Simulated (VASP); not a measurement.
**RbReO3: single point with LDA**

The system is RbReO3.

```xyz
5
Lattice="3.9841 0.0000 0.0000 0.0000 3.9841 0.0000 0.0000 0.0000 3.9841" Properties=species:S:1:pos:R:3 pbc="T T T"
Rb    0.0000    0.0000    0.0000
Re    1.9920    1.9920    1.9920
O     1.9920    1.9920    0.0000
O     1.9920    0.0000    1.9920
O     0.0000    1.9920    1.9920
```

| Property | Result |
| --- | --- |
| Program | VASP 6.6.1 |
| Task | single point |
| Functional | LDA |
| Potentials or basis | VASP PAW LDA potentials, release 64 (Rb_sv, Re_sv_GW, O) |
| Cutoff | 700 eV |
| k mesh | 5 × 5 × 5 |
| Occupations | gaussian, width 0.15 eV |
| Spin | no spin polarisation |

* Pressure: -14.3 GPa
* Band gap on the k mesh: zero (bands 21 and 22 overlap by 3.77 eV)

Levels at points of the mesh, in eV from the Fermi level:
```
           k point  band 17  band 18  band 19  band 20  band 21  band 22  band 23  band 24  band 25  band 26
(0.00, 0.00, 0.00)    -3.28    -2.73    -2.73    -2.73    -2.08    -2.08    -2.08     1.60     1.60     4.86
```

Wall time 41 s on 1 thread of Intel(R) Xeon(R) Platinum 8259CL CPU @ 2.50GHz (Skylake/Cascade Lake), on a shared host, peak memory 0.19 GiB.

Caveat: the cell stands under tension; spin-orbit coupling is left out, which moves the levels of the heavy elements.
